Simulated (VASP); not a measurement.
# BeZn3Se4 (I-42m) in VASP: a series of runs

BeZn3Se4 is run at these levels: PBE; tasks: single point.

Program: VASP 6.6.1. These are calculated values, not measurements. Logs are shortened: lines on timing, memory, paths and dates and some standing lists are left out, and cuts for length are marked.

## (1) The cell of the first run

Symmetry: I-42m, No. 121, tetragonal system. The conventional cell has a = 5.422 Å, b = 5.422 Å, c = 10.803 Å, α = 90.00°, β = 90.00°, γ = 90.00°. Be (site symmetry -42m) has 4 Se at 2.19 Å within 2.9 Å. Zn (site symmetry -4) has 4 Se at 2.40 Å within 3.2 Å. Within 3.2 Å of Zn (site symmetry -42m) lie 4 Se at 2.41 Å. Within 2.9 Å of Se (site symmetry m) lie 1 Be at 2.19 Å and 3 Zn at 2.40 to 2.41 Å.

## (2) Single point, PBE (19.85 Å³/atom)

Contents of INCAR:

```
PREC = Accurate
ENCUT = 520
EDIFF = 1E-7
ISMEAR = 0
SIGMA = 0.02
LREAL = False
LASPH = True
NELM = 60
ALGO = Normal
ISIF = 2
LWAVE = False
LCHARG = True
GGA = PE
LELF = True
LVHAR = True
NBANDS = 41
```

Contents of KPOINTS:

```
regular mesh
0
Gamma
  8 8 8
```

Contents of POSCAR:

```
BeZn3Se4
1.0
   -2.7111874911      2.7111874911      5.4015076825
    2.7111874911     -2.7111874911      5.4015076825
    2.7111874911      2.7111874911     -5.4015076825
Be Zn Se
1 3 4
Direct
    0.0000000000      0.0000000000      0.0000000000
    0.7500000000      0.2500000000      0.5000000000
    0.5000000000      0.5000000000      0.0000000000
    0.2500000000      0.7500000000      0.5000000000
    0.8853866727      0.3499035868      0.0000000000
    0.6500964132      0.6500964132      0.5354830859
    0.3499035868      0.8853866727      0.0000000000
    0.1146133273      0.1146133273      0.4645169141
```

Potentials or basis: VASP PAW PBE potentials, release 64 (Be, Zn, Se).

Launch:

```console
$ cat potpaw_PBE.64/Be/POTCAR potpaw_PBE.64/Zn/POTCAR potpaw_PBE.64/Se/POTCAR > POTCAR
$ mpirun -np 1 vasp_std > vasp.out
```

OUTCAR:

```text
PREC = Accurate
   ENCUT = 520
   EDIFF = 1E-7
   ISMEAR = 0
   LREAL = False
   LASPH = True
   NELM = 60
   ISIF = 2
   GGA = PE

 ion  position               nearest neighbor table
   1  0.000  0.000  0.000-   5 2.19   6 2.19   7 2.19   8 2.19
   2  0.750  0.250  0.500-   8 2.40   5 2.40   7 2.40   6 2.40
   3  0.500  0.500  0.000-   6 2.41   8 2.41   7 2.41   5 2.41
   4  0.250  0.750  0.500-   8 2.40   7 2.40   5 2.40   6 2.40
   5  0.885  0.350  0.000-   1 2.19   4 2.40   2 2.40   3 2.41
   6  0.650  0.650  0.535-   1 2.19   2 2.40   4 2.40   3 2.41
   7  0.350  0.885  0.000-   1 2.19   2 2.40   4 2.40   3 2.41
   8  0.115  0.115  0.465-   1 2.19   2 2.40   4 2.40   3 2.41

  LATTYP: Found a body centered tetragonal cell.
 ALAT       =     5.4223749822
 C/A-ratio  =     1.9923032620

  Lattice vectors:

 A1 = (  -2.7111874911,   2.7111874911,   5.4015076825)
 A2 = (   2.7111874911,  -2.7111874911,   5.4015076825)
 A3 = (   2.7111874911,   2.7111874911,  -5.4015076825)

Analysis of symmetry for initial positions (statically):
=====================================================================
 Subroutine PRICEL returns:
 Original cell was already a primitive cell.

 Routine SETGRP: Setting up the symmetry group for a
 body centered tetragonal supercell.

 Subroutine GETGRP returns: Found  8 space group operations
 (whereof  8 operations were pure point group operations)
 out of a pool of 16 trial point group operations.

The static configuration has the point symmetry D_2d.

Analysis of symmetry for dynamics (positions and initial velocities):
=====================================================================
 Subroutine PRICEL returns:
 Original cell was already a primitive cell.

 Routine SETGRP: Setting up the symmetry group for a
 body centered tetragonal supercell.

 Subroutine GETGRP returns: Found  8 space group operations
 (whereof  8 operations were pure point group operations)
 out of a pool of 16 trial point group operations.

The dynamic configuration has the point symmetry D_2d.

 Subroutine INISYM returns: Found  8 space group operations
 (whereof  8 operations are pure point group operations),
 and found     1 'primitive' translations

[... 104 lines left out ...]
   ENCUT  =  520.0 eV  38.22 Ry    6.18 a.u.  12.32 12.32 12.32*2*pi/ulx,y,z
   NELM   =     60;   NELMIN=  2; NELMDL= -5     # of ELM steps
   EDIFF  = 0.1E-06   stopping-criterion for ELM
   LREAL  =      F    real-space projection
   EDIFFG = 0.1E-05   stopping-criterion for IOM
   NSW    =      0    number of steps for IOM
   IBRION =     -1    ionic relax: 0-MD 1-quasi-New 2-CG
   NFREE  =      0    steps in history (QN), initial steepest desc. (CG)
   ISIF   =      2    stress and relaxation
   ISYM   =      2    0-nonsym 1-usesym 2-fastsym
   POTIM  = 0.5000    time-step for ionic-motion
   TEBEG  =    0.0;   TEEND  =   0.0 temperature during run
   PSTRESS=    0.0 pullay stress
   NELECT =      62.0000    total number of electrons
   NUPDOWN=      -1.0000    fix difference up-down
   EMIN   =  10.00;   EMAX   =-10.00  energy-range for DOS
   EFERMI =   0.00;   METHOD = LEGACY
   ISMEAR =     0;   SIGMA  =   0.02  broadening in eV -4-tet -1-fermi 0-gaus
   EFERMI_NEDOS =   21; number of points for ismear=-14 and -15
   IALGO  =     38    algorithm
   IMIX   =      4    mixing-type and parameters
     AMIX     =   0.40;   BMIX     =  1.00
     AMIX_MAG =   1.60;   BMIX_MAG =  1.00
  volume/ion in A,a.u.               =      19.85       133.97
  Fermi-wavevector in a.u.,A,eV,Ry     =   1.196485  2.261029 19.477788  1.431577
  Thomas-Fermi vector in A             =   2.332424
   LORBIT       =      0    0 simple, 1 ext, 2 COOP (PROOUT), +10 PAW based schemes
   GGA     = PE    functional components
   LHFCALC =     F    Hartree Fock is set to
   AEXX    =    0.0000 exact exchange contribution
   IVDW    =     0    specifies the selected vdW correction
   LEPSILON=     F    determine dielectric tensor
   LRPA    =     F    only Hartree local field effects (RPA)
 non-spin polarized calculation
 Gauss-broadening in eV      SIGMA  =   0.02
  energy-cutoff  :      520.00
  volume of cell :      158.82
 maximum number of plane-waves:      4297
 NGX is ok and might be reduce to    50

 number of electron      61.9999971 magnetization

 Free energy of the ion-electron system (eV)
  ---------------------------------------------------
  ext. energy  EPLUGINS =         0.00000000
  ---------------------------------------------------
  free energy    TOTEN  =       -26.52184402 eV

  energy without entropy =      -26.52184402  energy(sigma->0) =      -26.52184402

 E-fermi :   2.7405     XC(G=0):  -9.6834

 val. band max:        2.6019747237   @ k =   0.0000   0.0000   0.0000
 cond. band min:       4.7841357133   @ k =   0.0000   0.0000   0.0000
 fundamental gap:      2.1821609896
 Fermi energy:         2.7405222744

 k-point     1 :       0.0000    0.0000    0.0000
  band No.  band energies     occupation
      1     -11.2302      2.00000
      2      -9.8128      2.00000
      3      -9.7938      2.00000
      4      -9.7938      2.00000
      5      -4.1514      2.00000
      6      -4.1430      2.00000
[... 1045 lines left out ...]
     40       9.6051      0.00000
     41       9.6241      0.00000

 [... further k-points ...]
[... 5 lines left out ...]
  --------------------------------------------------------------------------------------
  -------------------------------------------------------------------------------------
  Total        7.3425107      7.3425107      7.3344945      0.0000000     -0.0000000      0.0000000
  in kB       74.0731952     74.0731952     73.9923249      0.0000000     -0.0000000      0.0000000
  external PRESSURE =      74.0462385 kB  Pullay stress =       0.0000000 kB

 VOLUME and BASIS-vectors are now :
 -----------------------------------------------------------------------------
  energy-cutoff  :      520.00
  volume of cell :      158.82
      direct lattice vectors                 reciprocal lattice vectors
    -2.711187491  2.711187491  5.401507683     0.000000000  0.184421034  0.092566748
     2.711187491 -2.711187491  5.401507683     0.184421034  0.000000000  0.092566748
     2.711187491  2.711187491 -5.401507683     0.184421034  0.184421034  0.000000000

 POSITION                                       TOTAL-FORCE (eV/Angst)
 -----------------------------------------------------------------------------------
      0.00000      0.00000      0.00000         0.000000      0.000000      0.000000
      0.00000      2.71119      2.70075         0.000000      0.000000      0.000000
      0.00000      0.00000      5.40151         0.000000      0.000000      0.000000
      2.71119      0.00000      2.70075         0.000000     -0.000000      0.000000
     -1.45180      1.45180      6.67243        -0.012014      0.012014     -0.009876
      1.45180      1.45180      4.13059         0.012014      0.012014      0.009876
      1.45180     -1.45180      6.67243         0.012014     -0.012014     -0.009876
      1.25939      1.25939     -1.27092        -0.012014     -0.012014      0.009876
 -----------------------------------------------------------------------------------
    total drift:                                0.000002      0.000002      0.000012

  FREE ENERGIE OF THE ION-ELECTRON SYSTEM (eV)
  ---------------------------------------------------
  free  energy   TOTEN  =       -26.5218440193 eV

  energy  without entropy=      -26.5218440193  energy(sigma->0) =      -26.52184402
```

stdout:

```text
POSCAR found type information on POSCAR BeZnSe
 POSCAR found :  3 types and       8 ions
 scaLAPACK will be used
 LDA part: xc-table for (Slater+PW92), standard interpolation
 POSCAR, INCAR and KPOINTS ok, starting setup
 FFT: planning ... GRIDC
 FFT: planning ... GRID_SOFT
 FFT: planning ... GRID
 WAVECAR not read
 entering main loop
```

It took 10 min on 1 thread of Intel Xeon Platinum 8488C (Sapphire Rapids), shared host; peak memory 0.54 GiB.

What came out:

- Free energy: -26.5218 eV
- Pressure: 7.4 GPa
- Largest force: 0.020 eV/Å
- Band gap on the k mesh: 2.18 eV

Forces in eV/Å, atoms in the order of the input:
```
Be   0.000  0.000  0.000
Zn   0.000  0.000  0.000
Zn   0.000  0.000  0.000
Zn   0.000  0.000  0.000
Se  -0.012  0.012 -0.010
Se   0.012  0.012  0.010
Se   0.012 -0.012 -0.010
Se  -0.012 -0.012  0.010
```

Caveat: the cell stands under pressure. A k mesh can miss the band edges.

## (3) Single point, PBE (20.51 Å³/atom)

This run uses another cell than the first one, of 20.51 Å³/atom.

INCAR: that of step 2 with these lines changed.

```diff
@@ -7,3 +7,3 @@
 LASPH = True
-NELM = 60
+NELM = 100
 ALGO = Normal
```

Contents of KPOINTS:

```
Automatic mesh
0
Gamma
  8 8 8
```

Contents of POSCAR:

```
BeZn3Se4
1.0
   -2.7403963004      2.7403963004      5.4612721422
    2.7403963004     -2.7403963004      5.4612721422
    2.7403963004      2.7403963004     -5.4612721422
Be Zn Se
1 3 4
Direct
    0.0000000000      0.0000000000      0.0000000000
    0.7500000000      0.2500000000      0.5000000000
    0.5000000000      0.5000000000      0.0000000000
    0.2500000000      0.7500000000      0.5000000000
    0.8852661739      0.3502629566      0.0000000000
    0.6497370434      0.6497370434      0.5350032174
    0.3502629566      0.8852661739      0.0000000000
    0.1147338261      0.1147338261      0.4649967826
```

Potentials or basis: VASP PAW PBE potentials, release 64 (Be, Zn, Se).

Launch:

```console
$ cat potpaw_PBE.64/Be/POTCAR potpaw_PBE.64/Zn/POTCAR potpaw_PBE.64/Se/POTCAR > POTCAR
$ mpirun -np 1 vasp_std > vasp.out
```

Wall time 10 min (1 thread of Intel Xeon Platinum 8488C (Sapphire Rapids), shared host); peak memory 0.56 GiB.

Results (log left out):

```
Free energy            : -26.7168 eV
Pressure               : 4.6 GPa
Largest force          : 0.017 eV/Å
Band gap on the k mesh : 2.03 eV
```

Forces in eV/Å, atoms in the order of the input:
```
Be   0.000  0.000  0.000
Zn   0.000  0.000  0.000
Zn   0.000  0.000  0.000
Zn   0.000  0.000  0.000
Se  -0.010  0.010 -0.009
Se   0.010  0.010  0.009
Se   0.010 -0.010 -0.009
Se  -0.010 -0.010  0.009
```

Levels at points of the mesh, in eV from the valence-band top:
| k point | band 27 | band 28 | band 29 | band 30 | band 31 | band 32 | band 33 | band 34 | band 35 | band 36 |
| --- | --- | --- | --- | --- | --- | --- | --- | --- | --- | --- |
| (0.00, 0.00, 0.00) | -2.28 | -2.28 | -0.07 | 0.00 | 0.00 | 2.03 | 2.80 | 3.36 | 5.38 | 5.38 |
| (0.50, 0.00, 0.00) | -1.94 | -1.76 | -1.70 | -1.08 | -0.87 | 4.09 | 4.62 | 4.81 | 4.88 | 5.00 |
| (0.50, 0.50, 0.00) | -1.16 | -1.02 | -0.92 | -0.78 | -0.63 | 2.75 | 2.87 | 4.42 | 4.69 | 5.76 |
| (0.50, 0.50, 0.50) | -2.21 | -1.53 | -1.53 | -1.22 | -1.22 | 2.90 | 2.90 | 3.21 | 3.41 | 3.74 |

Caveat: the cell stands under pressure.
